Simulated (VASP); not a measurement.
# KOF6 (Fm-3m) in VASP: single point with PBE

Aim: the single point of KOF6 with PBE.

Everything below comes from runs of VASP 6.6.1. Logs are shortened: lines on timing, memory, paths and dates and some standing lists are left out, and cuts for length are marked.

### Step 1. The cell of the first run

The structure is cubic, space group Fm-3m (No. 225). The conventional cell has a = 7.773 Å, b = 7.773 Å, c = 7.773 Å, α = 90.00°, β = 90.00°, γ = 90.00°. Within 3.1 Å of K (site symmetry m-3m) lie 6 F at 2.31 Å. F (site symmetry 4mm) has 1 O at 1.58 Å within 2.1 Å. O (site symmetry m-3m) has 6 F at 1.58 Å within 2.1 Å.

### Step 2. Single point, PBE

INCAR reads:

```
SYSTEM = KOF6
PREC = Accurate
ENCUT = 600
EDIFF = 1E-6
ISMEAR = -1
SIGMA = 0.1
LREAL = .FALSE.
LASPH = .TRUE.
NELM = 120
ALGO = Normal
ISIF = 2
LWAVE = .FALSE.
LCHARG = .TRUE.
GGA = PE
LELF = .TRUE.
LVHAR = .TRUE.
NBANDS = 38
GGA_COMPAT = .FALSE.
```

KPOINTS reads:

```
Automatic mesh
0
G
  4 4 4
  0 0 0
```

POSCAR reads:

```
KOF6
1.0
    0.0000000000      3.8863420000      3.8863420000
    3.8863420000      0.0000000000      3.8863420000
    3.8863420000      3.8863420000      0.0000000000
K F O
1 6 1
Direct
    0.5000000000      0.5000000000      0.5000000000
    0.7971000000      0.2029000000      0.2029000000
    0.2029000000      0.7971000000      0.2029000000
    0.2029000000      0.7971000000      0.7971000000
    0.7971000000      0.2029000000      0.7971000000
    0.2029000000      0.2029000000      0.7971000000
    0.7971000000      0.7971000000      0.2029000000
    0.0000000000      0.0000000000      0.0000000000
```

Potentials or basis: VASP PAW PBE potentials, release 64 (K_sv, F, O).

The run is started by

```console
> cat potpaw_PBE.64/K_sv/POTCAR potpaw_PBE.64/F/POTCAR potpaw_PBE.64/O/POTCAR > POTCAR
> mpirun -np 1 vasp_std > vasp.out
```

OUTCAR:

```text
SYSTEM = KOF6
   PREC = Accurate
   ENCUT = 600
   EDIFF = 1E-6
   ISMEAR = -1
   LREAL = .FALSE.
   LASPH = .TRUE.
   NELM = 120
   ISIF = 2
   GGA = PE

 ion  position               nearest neighbor table
   1  0.500  0.500  0.500-   2 2.31   3 2.31   4 2.31   5 2.31   6 2.31   7 2.31
   2  0.797  0.203  0.203-   8 1.58   1 2.31
   3  0.203  0.797  0.203-   8 1.58   1 2.31
   4  0.203  0.797  0.797-   8 1.58   1 2.31
   5  0.797  0.203  0.797-   8 1.58   1 2.31
   6  0.203  0.203  0.797-   8 1.58   1 2.31
   7  0.797  0.797  0.203-   8 1.58   1 2.31
   8  0.000  0.000  0.000-   2 1.58   3 1.58   4 1.58   5 1.58   6 1.58   7 1.58

  LATTYP: Found a face centered cubic cell.
 ALAT       =     7.7726840000

  Lattice vectors:

 A1 = (   0.0000000000,   3.8863420000,   3.8863420000)
 A2 = (   3.8863420000,   0.0000000000,   3.8863420000)
 A3 = (   3.8863420000,   3.8863420000,   0.0000000000)

Analysis of symmetry for initial positions (statically):
=====================================================================
 Subroutine PRICEL returns:
 Original cell was already a primitive cell.

 Routine SETGRP: Setting up the symmetry group for a
 face centered cubic supercell.

 Subroutine GETGRP returns: Found 48 space group operations
 (whereof 48 operations were pure point group operations)
 out of a pool of 48 trial point group operations.

The static configuration has the point symmetry O_h .

Analysis of symmetry for dynamics (positions and initial velocities):
=====================================================================
 Subroutine PRICEL returns:
 Original cell was already a primitive cell.

 Routine SETGRP: Setting up the symmetry group for a
 face centered cubic supercell.

 Subroutine GETGRP returns: Found 48 space group operations
 (whereof 48 operations were pure point group operations)
 out of a pool of 48 trial point group operations.

The dynamic configuration has the point symmetry O_h .

 Subroutine INISYM returns: Found 48 space group operations
 (whereof 48 operations are pure point group operations),
 and found     1 'primitive' translations

----------------------------------------------------------------------------------------

                                     Primitive cell

  volume of cell :     117.3959

  direct lattice vectors                    reciprocal lattice vectors
     0.000000000  3.886342000  3.886342000    -0.128655687  0.128655687  0.128655687
     3.886342000  0.000000000  3.886342000     0.128655687 -0.128655687  0.128655687
     3.886342000  3.886342000  0.000000000     0.128655687  0.128655687 -0.128655687

  length of vectors
     5.496117564  5.496117564  5.496117564     0.222838187  0.222838187  0.222838187

  position of ions in fractional coordinates (direct lattice)
     0.500000000  0.500000000  0.500000000
     0.797100000  0.202900000  0.202900000
     0.202900000  0.797100000  0.202900000
     0.202900000  0.797100000  0.797100000
     0.797100000  0.202900000  0.797100000
     0.202900000  0.202900000  0.797100000
     0.797100000  0.797100000  0.202900000
     0.000000000  0.000000000  0.000000000

  ion indices of the primitive-cell ions
   primitive index   ion index
                 1           1
                 2           2
                 3           3
                 4           4
                 5           5
                 6           6
                 7           7
                 8           8

----------------------------------------------------------------------------------------

 KPOINTS: Automatic mesh

Automatic generation of k-mesh.
 Grid dimensions read from file:
 generate k-points for:    4    4    4

 Generating k-lattice:

  Cartesian coordinates                     Fractional coordinates (reciprocal lattice)
    -0.032163922  0.032163922  0.032163922     0.250000000  0.000000000  0.000000000
     0.032163922 -0.032163922  0.032163922     0.000000000  0.250000000  0.000000000
     0.032163922  0.032163922 -0.032163922     0.000000000  0.000000000  0.250000000

  Length of vectors
     0.055709547  0.055709547  0.055709547

  Shift w.r.t. Gamma in fractional coordinates (k-lattice)
     0.000000000  0.000000000  0.000000000

 Subroutine IBZKPT returns following result:
 ===========================================

 Found      8 irreducible k-points:

 Following reciprocal coordinates:
            Coordinates               Weight
  0.000000  0.000000  0.000000      1.000000
  0.250000  0.000000  0.000000      8.000000
  0.500000  0.000000  0.000000      4.000000
  0.250000  0.250000  0.000000      6.000000
  0.500000  0.250000  0.000000     24.000000
 -0.250000  0.250000  0.000000     12.000000
  0.500000  0.500000  0.000000      3.000000
 -0.250000  0.500000  0.250000      6.000000
   k-points           NKPTS =      8   k-points in BZ     NKDIM =      8   number of bands    NBANDS=     38
   number of dos      NEDOS =    301   number of ions     NIONS =      8
   total plane-waves  NPLWV = 110592
   dimension x,y,z NGX =    48 NGY =   48 NGZ =   48
   dimension x,y,z NGXF=    96 NGYF=   96 NGZF=   96
   ions per type =               1   6   1
   NGX,Y,Z   is equivalent  to a cutoff of  14.52, 14.52, 14.52 a.u.
   NGXF,Y,Z  is equivalent  to a cutoff of  29.04, 29.04, 29.04 a.u.
 SYSTEM =  KOF6
   PREC   = accura    normal or accurate (medium, high low for compatibility)
   ISTART =      0    job   : 0-new  1-cont  2-samecut
   ICHARG =      2    charge: 1-file 2-atom 10-const
   ISPIN  =      1    spin polarized calculation?
   LNONCOLLINEAR =      F non collinear calculations
   LSORBIT =      F    spin-orbit coupling
   LASPH  =      T    aspherical Exc in radial PAW
   ENCUT  =  600.0 eV  44.10 Ry    6.64 a.u.  10.98 10.98 10.98*2*pi/ulx,y,z
   NELM   =    120;   NELMIN=  2; NELMDL= -5     # of ELM steps
   EDIFF  = 0.1E-05   stopping-criterion for ELM
   LREAL  =      F    real-space projection
   EDIFFG = 0.1E-04   stopping-criterion for IOM
   NSW    =      0    number of steps for IOM
   IBRION =     -1    ionic relax: 0-MD 1-quasi-New 2-CG
   NFREE  =      0    steps in history (QN), initial steepest desc. (CG)
   ISIF   =      2    stress and relaxation
   ISYM   =      2    0-nonsym 1-usesym 2-fastsym
   POTIM  = 0.5000    time-step for ionic-motion
   TEBEG  =    0.0;   TEEND  =   0.0 temperature during run
   PSTRESS=    0.0 pullay stress
   NELECT =      57.0000    total number of electrons
   NUPDOWN=      -1.0000    fix difference up-down
   EMIN   =  10.00;   EMAX   =-10.00  energy-range for DOS
   EFERMI =   0.00;   METHOD = LEGACY
   ISMEAR =    -1;   SIGMA  =   0.10  broadening in eV -4-tet -1-fermi 0-gaus
   EFERMI_NEDOS =   21; number of points for ismear=-14 and -15
   IALGO  =     38    algorithm
   IMIX   =      4    mixing-type and parameters
     AMIX     =   0.40;   BMIX     =  1.00
     AMIX_MAG =   1.60;   BMIX_MAG =  1.00
  volume/ion in A,a.u.               =      14.67        99.03
  Fermi-wavevector in a.u.,A,eV,Ry     =   1.286714  2.431537 22.526261  1.655633
  Thomas-Fermi vector in A             =   2.418772
   LORBIT       =      0    0 simple, 1 ext, 2 COOP (PROOUT), +10 PAW based schemes
   GGA     = PE    functional components
   LHFCALC =     F    Hartree Fock is set to
   AEXX    =    0.0000 exact exchange contribution
   IVDW    =     0    specifies the selected vdW correction
   LEPSILON=     F    determine dielectric tensor
   LRPA    =     F    only Hartree local field effects (RPA)
 non-spin polarized calculation
  energy-cutoff  :      600.00
  volume of cell :      117.40
 maximum number of plane-waves:      3928
 NGX is ok and might be reduce to    48

 number of electron      56.9999964 magnetization

 Free energy of the ion-electron system (eV)
  ---------------------------------------------------
  ext. energy  EPLUGINS =         0.00000000
  ---------------------------------------------------
  free energy    TOTEN  =       -17.46394471 eV

  energy without entropy =      -17.23509354  energy(sigma->0) =      -17.34951913

 E-fermi :  -3.7019     XC(G=0):  -8.1220

 val. band max:       -3.7887231263   @ k =   0.5000   0.2500   0.0000
 cond. band min:      -3.6746367674   @ k =  -0.2500   0.2500   0.0000
 fundamental gap:      0.1140863589
 Fermi energy:        -3.7019251533

 k-point     1 :       0.0000    0.0000    0.0000
  band No.  band energies     occupation
      1     -29.7994      2.00000
      2     -28.9895      2.00000
      3     -25.2006      2.00000
      4     -25.2006      2.00000
      5     -25.2006      2.00000
      6     -24.0611      2.00000
[... 30 lines left out ...]
     37       8.5444      0.00000
     38      10.7551      0.00000

 k-point     2 :       0.2500    0.0000    0.0000
  band No.  band energies     occupation
      1     -29.7356      2.00000
      2     -29.0792      2.00000
      3     -25.1854      2.00000
      4     -25.1854      2.00000
      5     -25.1508      2.00000
      6     -24.0857      2.00000
[... 30 lines left out ...]
     37       9.7813      0.00000
     38      10.8096      0.00000

 k-point     3 :       0.5000    0.0000    0.0000
  band No.  band energies     occupation
      1     -29.6497      2.00000
      2     -29.1904      2.00000
      3     -25.1695      2.00000
      4     -25.1695      2.00000
      5     -25.1011      2.00000
      6     -24.1108      2.00000
[... 30 lines left out ...]
     37       9.1517      0.00000
[... 125 lines left out ...]
 k-point     7 :       0.5000    0.5000    0.0000
  band No.  band energies     occupation
      1     -29.6649      2.00000
      2     -29.1538      2.00000
      3     -25.2170      2.00000
      4     -25.2087      2.00000
      5     -25.2087      2.00000
      6     -24.0560      2.00000
[... 30 lines left out ...]
     37       8.9587      0.00000
     38       9.9488      0.00000

 k-point     8 :      -0.2500    0.5000    0.2500
  band No.  band energies     occupation
      1     -29.6443      2.00000
      2     -29.1840      2.00000
      3     -25.2128      2.00000
      4     -25.2128      2.00000
      5     -25.1474      2.00000
      6     -24.0920      2.00000
[... 30 lines left out ...]
     37       9.0779      0.00000
     38       9.2381      0.00000

------------------------ aborting loop because EDIFF is reached ----------------------------------------

  FORCE on cell =-STRESS in cart. coord.  units (eV):
  Direction    XX          YY          ZZ          XY          YZ          ZX
  --------------------------------------------------------------------------------------
  -------------------------------------------------------------------------------------
  Total       15.2955431     15.2955431     15.2955431     -0.0000000     -0.0000000     -0.0000000
  in kB      208.7480570    208.7480570    208.7480570     -0.0000000     -0.0000000     -0.0000000
  external PRESSURE =     208.7480570 kB  Pullay stress =       0.0000000 kB

 VOLUME and BASIS-vectors are now :
 -----------------------------------------------------------------------------
  energy-cutoff  :      600.00
  volume of cell :      117.40
      direct lattice vectors                 reciprocal lattice vectors
     0.000000000  3.886342000  3.886342000    -0.128655687  0.128655687  0.128655687
     3.886342000  0.000000000  3.886342000     0.128655687 -0.128655687  0.128655687
     3.886342000  3.886342000  0.000000000     0.128655687  0.128655687 -0.128655687

 POSITION                                       TOTAL-FORCE (eV/Angst)
 -----------------------------------------------------------------------------------
      3.88634      3.88634      3.88634        -0.000000      0.000000      0.000000
      1.57708      3.88634      3.88634         2.655262      0.000000      0.000000
      3.88634      1.57708      3.88634         0.000000      2.655262      0.000000
      6.19561      3.88634      3.88634        -2.655262      0.000000      0.000000
      3.88634      6.19561      3.88634         0.000000     -2.655262      0.000000
      3.88634      3.88634      1.57708         0.000000      0.000000      2.655262
      3.88634      3.88634      6.19561         0.000000      0.000000     -2.655262
      0.00000      0.00000      0.00000         0.000000      0.000000     -0.000000
 -----------------------------------------------------------------------------------
    total drift:                               -0.000000     -0.000000     -0.000000

  FREE ENERGIE OF THE ION-ELECTRON SYSTEM (eV)
  ---------------------------------------------------
  free  energy   TOTEN  =       -17.4639447104 eV

  energy  without entropy=      -17.2350935448  energy(sigma->0) =      -17.34951913
```

Wall time 97 s (1 thread of Intel Xeon 8481C, shared host); peak memory 0.33 GiB.

Results:

```
Free energy            : -17.4639 eV
Pressure               : 20.9 GPa
Largest force          : 2.655 eV/Å
Band gap on the k mesh : zero (an odd number of electrons rules out a gap without spin polarisation)
```

Forces in eV/Å, atoms in the order of the input:
```
K    0.000  0.000  0.000
F    2.655  0.000  0.000
F    0.000  2.655  0.000
F   -2.655  0.000  0.000
F    0.000 -2.655  0.000
F    0.000  0.000  2.655
F    0.000  0.000 -2.655
O    0.000  0.000  0.000
```

Caveat: the cell stands under pressure; an odd number of electrons without spin polarisation forces a metal; a magnetic or distorted state may lie lower.

The gap in the log of VASP goes by the Fermi energy; the results here count the filled bands.